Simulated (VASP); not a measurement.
# AlIn2N3 (P6/mmm) in VASP: single point with PBE

Aim: the single point of AlIn2N3 with PBE.

All numbers are computed with VASP 6.6.1; they aren't measurements. Logs are shortened: lines on timing, memory, paths and dates and some standing lists are left out, and cuts for length are marked.

## Step 1: The cell of the first run

The structure is hexagonal, space group P6/mmm (No. 191). Conventional cell: a = 5.282 Å, b = 5.282 Å, c = 4.082 Å, α = 90.00°, β = 90.00°, γ = 120.00°. Within 4.1 Å of Al (site symmetry 6/mmm) lie 6 In at 3.05 Å and 12 N at 3.34 Å and 2 Al at 4.08 Å. Within 3.4 Å of In (site symmetry -6m2) lie 6 N at 2.55 Å and 3 In at 3.05 Å and 3 Al at 3.05 Å. Within 3.4 Å of N (site symmetry mmm) lie 4 In at 2.55 Å and 4 N at 2.64 Å and 4 Al at 3.34 Å.

The cell was generated, and may not be a known phase.

## Step 2: Single point, PBE, collinear spin, ferromagnetic start

File INCAR:

```
PREC     = Accurate       # precision mode
ENCUT    = 600            # plane-wave cutoff, eV
EDIFF    = 1E-6           # SCF threshold, eV
ISMEAR   = 0              # smearing method
SIGMA    = 0.1            # smearing width, eV
LREAL    = False          # projectors in reciprocal space
LASPH    = True           # aspherical terms in the spheres
NELM     = 200            # most SCF steps
ALGO     = Normal         # electronic algorithm
ISIF     = 2              # what is computed and relaxed
LWAVE    = False          # write WAVECAR
LCHARG   = True           # write CHGCAR
ISPIN    = 2              # spin polarisation
MAGMOM   = 0 0 0 1 1 1    # initial moments
LORBIT   = 11             # projections on sites
GGA      = PE             # functional
LELF     = True           # ELF
LVHAR    = True         
NBANDS   = 35             # bands
GGA_COMPAT= False
```

File KPOINTS:

```
Automatic mesh
0
Gamma
  6 6 4
```

File POSCAR:

```
AlIn2N3
1.0
    5.2824182200      0.0000000000      0.0000000000
   -2.6412091100      4.5747083700      0.0000000000
    0.0000000000      0.0000000000      4.0817841600
Al In N
1 2 3
Direct
    0.0000000000      0.0000000000      0.0000000000
    0.3333333300      0.6666666700      0.0000000000
    0.6666666700      0.3333333300      0.0000000000
    0.5000000000      0.0000000000      0.5000000000
    0.5000000000      0.5000000000      0.5000000000
    0.0000000000      0.5000000000      0.5000000000
```

Potentials or basis: VASP PAW PBE potentials, release 64 (Al, In_d, N).

Run with:

```sh
$ cat potpaw_PBE.64/Al/POTCAR potpaw_PBE.64/In_d/POTCAR potpaw_PBE.64/N/POTCAR > POTCAR
$ mpirun -np 1 vasp_std > vasp.out
```

OUTCAR:

```text
PREC = Accurate
   ENCUT = 600
   EDIFF = 1E-6
   ISMEAR = 0
   LREAL = False
   LASPH = True
   NELM = 200
   ISIF = 2
   ISPIN = 2
   LORBIT = 11
   GGA = PE

 ion  position               nearest neighbor table
   1  0.000  0.000  0.000-   2 3.05   3 3.05   2 3.05   3 3.05   3 3.05   2 3.05
   2  0.333  0.667  0.000-   4 2.55   4 2.55   6 2.55   6 2.55   5 2.55   5 2.55   3 3.05   1 3.05
                             3 3.05   1 3.05   1 3.05   3 3.05
   3  0.667  0.333  0.000-   4 2.55   4 2.55   6 2.55   6 2.55   5 2.55   5 2.55   2 3.05   1 3.05
                             2 3.05   1 3.05   1 3.05   2 3.05
   4  0.500  0.000  0.500-   2 2.55   3 2.55   2 2.55   3 2.55
   5  0.500  0.500  0.500-   2 2.55   3 2.55   2 2.55   3 2.55
   6  0.000  0.500  0.500-   2 2.55   3 2.55   2 2.55   3 2.55

  LATTYP: Found a hexagonal cell.
 ALAT       =     5.2824182200
 C/A-ratio  =     0.7727112830

  Lattice vectors:

 A1 = (   5.2824182200,   0.0000000000,   0.0000000000)
 A2 = (  -2.6412091100,   4.5747083700,   0.0000000000)
 A3 = (   0.0000000000,   0.0000000000,   4.0817841600)

Analysis of symmetry for initial positions (statically):
=====================================================================
 Subroutine PRICEL returns:
 Original cell was already a primitive cell.

 Routine SETGRP: Setting up the symmetry group for a
 hexagonal supercell.

 Subroutine GETGRP returns: Found 24 space group operations
 (whereof 24 operations were pure point group operations)
 out of a pool of 24 trial point group operations.

The static configuration has the point symmetry D_6h.

Analysis of symmetry for dynamics (positions and initial velocities):
=====================================================================
 Subroutine PRICEL returns:
 Original cell was already a primitive cell.

 Routine SETGRP: Setting up the symmetry group for a
 hexagonal supercell.

 Subroutine GETGRP returns: Found 24 space group operations
 (whereof 24 operations were pure point group operations)
 out of a pool of 24 trial point group operations.

The dynamic configuration has the point symmetry D_6h.

Analysis of structural, dynamic, and magnetic symmetry:
=====================================================================
 Subroutine PRICEL returns:
 Original cell was already a primitive cell.

 Routine SETGRP: Setting up the symmetry group for a
 hexagonal supercell.

 Subroutine GETGRP returns: Found 24 space group operations
 (whereof 24 operations were pure point group operations)
 out of a pool of 24 trial point group operations.

The overall configuration has the point symmetry D_6h.

 Subroutine INISYM returns: Found 24 space group operations
 (whereof 24 operations are pure point group operations),
 and found     1 'primitive' translations

----------------------------------------------------------------------------------------

                                     Primitive cell

  volume of cell :      98.6384

  direct lattice vectors                    reciprocal lattice vectors
     5.282418220  0.000000000  0.000000000     0.189307237  0.109296585  0.000000000
    -2.641209110  4.574708370  0.000000000     0.000000000  0.218593169  0.000000000
     0.000000000  0.000000000  4.081784160     0.000000000  0.000000000  0.244990906

  length of vectors
     5.282418220  5.282418218  4.081784160     0.218593169  0.218593169  0.244990906

  position of ions in fractional coordinates (direct lattice)
     0.000000000  0.000000000  0.000000000
     0.333333330  0.666666670  0.000000000
     0.666666670  0.333333330  0.000000000
     0.500000000  0.000000000  0.500000000
     0.500000000  0.500000000  0.500000000
     1.000000000  0.500000000  0.500000000

  ion indices of the primitive-cell ions
   primitive index   ion index
                 1           1
                 2           2
                 3           3
                 4           4
                 5           5
                 6           6

----------------------------------------------------------------------------------------

 KPOINTS: Automatic mesh

Automatic generation of k-mesh.
 Grid dimensions read from file:
 generate k-points for:    6    6    4

[... 42 lines left out ...]
   number of dos      NEDOS =    301   number of ions     NIONS =      6
   total plane-waves  NPLWV =  63504
   dimension x,y,z NGX =    42 NGY =   42 NGZ =   36
   dimension x,y,z NGXF=    84 NGYF=   84 NGZF=   72
   ions per type =               1   2   3
   NGX,Y,Z   is equivalent  to a cutoff of  13.22, 13.22, 14.66 a.u.
   NGXF,Y,Z  is equivalent  to a cutoff of  26.44, 26.44, 29.32 a.u.
 SYSTEM =  unknown system
   PREC   = accura    normal or accurate (medium, high low for compatibility)
   ISTART =      0    job   : 0-new  1-cont  2-samecut
   ICHARG =      2    charge: 1-file 2-atom 10-const
   ISPIN  =      2    spin polarized calculation?
   LNONCOLLINEAR =      F non collinear calculations
   LSORBIT =      F    spin-orbit coupling
   LASPH  =      T    aspherical Exc in radial PAW
   ENCUT  =  600.0 eV  44.10 Ry    6.64 a.u.  10.55 10.55  8.15*2*pi/ulx,y,z
   NELM   =    200;   NELMIN=  2; NELMDL= -5     # of ELM steps
   EDIFF  = 0.1E-05   stopping-criterion for ELM
   LREAL  =      F    real-space projection
   EDIFFG = 0.1E-04   stopping-criterion for IOM
   NSW    =      0    number of steps for IOM
   IBRION =     -1    ionic relax: 0-MD 1-quasi-New 2-CG
   NFREE  =      0    steps in history (QN), initial steepest desc. (CG)
   ISIF   =      2    stress and relaxation
   ISYM   =      2    0-nonsym 1-usesym 2-fastsym
   POTIM  = 0.5000    time-step for ionic-motion
   TEBEG  =    0.0;   TEEND  =   0.0 temperature during run
   PSTRESS=    0.0 pullay stress
   NELECT =      44.0000    total number of electrons
   NUPDOWN=      -1.0000    fix difference up-down
   EMIN   =  10.00;   EMAX   =-10.00  energy-range for DOS
   EFERMI =   0.00;   METHOD = LEGACY
   ISMEAR =     0;   SIGMA  =   0.10  broadening in eV -4-tet -1-fermi 0-gaus
   EFERMI_NEDOS =   21; number of points for ismear=-14 and -15
   IALGO  =     38    algorithm
   IMIX   =      4    mixing-type and parameters
     AMIX     =   0.40;   BMIX     =  1.00
     AMIX_MAG =   1.60;   BMIX_MAG =  1.00
  volume/ion in A,a.u.               =      16.44       110.94
  Fermi-wavevector in a.u.,A,eV,Ry     =   1.250865  2.363791 21.288523  1.564662
  Thomas-Fermi vector in A             =   2.384839
   LORBIT       =     11    0 simple, 1 ext, 2 COOP (PROOUT), +10 PAW based schemes
   GGA     = PE    functional components
   LHFCALC =     F    Hartree Fock is set to
   AEXX    =    0.0000 exact exchange contribution
   IVDW    =     0    specifies the selected vdW correction
   LEPSILON=     F    determine dielectric tensor
   LRPA    =     F    only Hartree local field effects (RPA)
 spin polarized calculation
 Gauss-broadening in eV      SIGMA  =   0.10
  energy-cutoff  :      600.00
  volume of cell :       98.64
 maximum number of plane-waves:      3318
   NGX = 21   NGY = 21   NGZ = 17

 number of electron      43.9999993 magnetization       0.0027620

 number of electron      43.9999993 magnetization      -0.0000660

 Free energy of the ion-electron system (eV)
  ---------------------------------------------------
  ext. energy  EPLUGINS =         0.00000000
  ---------------------------------------------------
  free energy    TOTEN  =       -23.12186641 eV

  energy without entropy =      -23.09959835  energy(sigma->0) =      -23.11073238

 E-fermi :   5.9281     XC(G=0): -10.3478

 val. band max:        5.9075851904   @ k =   0.0000   0.0000   0.5000
 cond. band min:       5.9453324711   @ k =   0.1667   0.0000   0.0000
 fundamental gap:      0.0377472807
 Fermi energy:         5.9281244224

 spin component 1

 k-point     1 :       0.0000    0.0000    0.0000
  band No.  band energies     occupation
      1      -9.3553      1.00000
      2      -9.0260      1.00000
      3      -9.0260      1.00000
      4      -8.8210      1.00000
      5      -8.8210      1.00000
      6      -8.8034      1.00000
[... 766 lines left out ...]
     33      14.3704      0.00000
     34      14.8384      0.00000
 Fermi energy:         5.9281244224

 spin component 2

 k-point     1 :       0.0000    0.0000    0.0000
  band No.  band energies     occupation
      1      -9.3553      1.00000
      2      -9.0259      1.00000
      3      -9.0259      1.00000
      4      -8.8209      1.00000
      5      -8.8209      1.00000
      6      -8.8034      1.00000
[... 766 lines left out ...]
     33      14.3704      0.00000
     34      14.8385      0.00000
 [bands above 34 left out]

------------------------ aborting loop because EDIFF is reached ----------------------------------------

  FORCE on cell =-STRESS in cart. coord.  units (eV):
  Direction    XX          YY          ZZ          XY          YZ          ZX
  --------------------------------------------------------------------------------------
  -------------------------------------------------------------------------------------
  Total        0.8750011      0.8750011    -15.5031267      0.0000000     -0.0000000      0.0000000
  in kB       14.2125804     14.2125804   -251.8161895      0.0000000     -0.0000000      0.0000000
  external PRESSURE =     -74.4636762 kB  Pullay stress =       0.0000000 kB

 VOLUME and BASIS-vectors are now :
 -----------------------------------------------------------------------------
  energy-cutoff  :      600.00
  volume of cell :       98.64
      direct lattice vectors                 reciprocal lattice vectors
     5.282418220  0.000000000  0.000000000     0.189307237  0.109296585  0.000000000
    -2.641209110  4.574708370  0.000000000     0.000000000  0.218593169  0.000000000
     0.000000000  0.000000000  4.081784160     0.000000000  0.000000000  0.244990906

 POSITION                                       TOTAL-FORCE (eV/Angst)
 -----------------------------------------------------------------------------------
      0.00000      0.00000      0.00000        -0.000000      0.000000     -0.000000
     -0.00000      3.04981      0.00000         0.000000      0.000000      0.000000
      2.64121      1.52490      0.00000        -0.000000      0.000000     -0.000000
      2.64121      0.00000      2.04089        -0.000000      0.000000     -0.000000
      1.32060      2.28735      2.04089        -0.000000      0.000000     -0.000000
     -1.32060      2.28735      2.04089        -0.000000      0.000000     -0.000000
 -----------------------------------------------------------------------------------
    total drift:                                0.000000     -0.000000      0.000000

  FREE ENERGIE OF THE ION-ELECTRON SYSTEM (eV)
  ---------------------------------------------------
  free  energy   TOTEN  =       -23.1218664148 eV

  energy  without entropy=      -23.0995983514  energy(sigma->0) =      -23.11073238

 total charge

# of ion       s       p       d       tot
------------------------------------------
    1        0.585   0.153   0.000   0.738
    2        0.790   0.544   9.924  11.258
    3        0.790   0.544   9.924  11.258
    4        1.357   2.022   0.000   3.379
    5        1.357   2.022   0.000   3.379
    6        1.357   2.022   0.000   3.379
--------------------------------------------------
tot          6.237   7.306  19.849  33.392

 magnetization (x)

# of ion       s       p       d       tot
------------------------------------------
    1       -0.000   0.000   0.000  -0.000
    2        0.000   0.000  -0.000   0.000
    3        0.000   0.000  -0.000   0.000
    4       -0.000  -0.000   0.000  -0.000
    5       -0.000  -0.000   0.000  -0.000
    6       -0.000  -0.000   0.000  -0.000
--------------------------------------------------
tot          0.000  -0.000  -0.000   0.000
```

Run time: 3.3 min. Hardware: 1 thread of Oxide Virtual Turin-like, shared host; peak memory 0.33 GiB.

What came out:

```yaml
Free_energy: -23.1219 eV
Pressure: -7.4 GPa
Band_gap_on_the_k_mesh: zero (filled and empty bands overlap)
Net_moment: 0.00 μB per cell
Valence_electrons_inside_the_program's_atomic_spheres: Al 0.74; In 11.26; N 3.38
```

Caveat: the k points lie up to 0.38 Å⁻¹ apart, too coarse for converged energies and pressures of a metal; spin-orbit coupling is left out, which moves the levels of the heavy elements.

The gap in the log of VASP goes by the Fermi energy; the results here count the filled bands.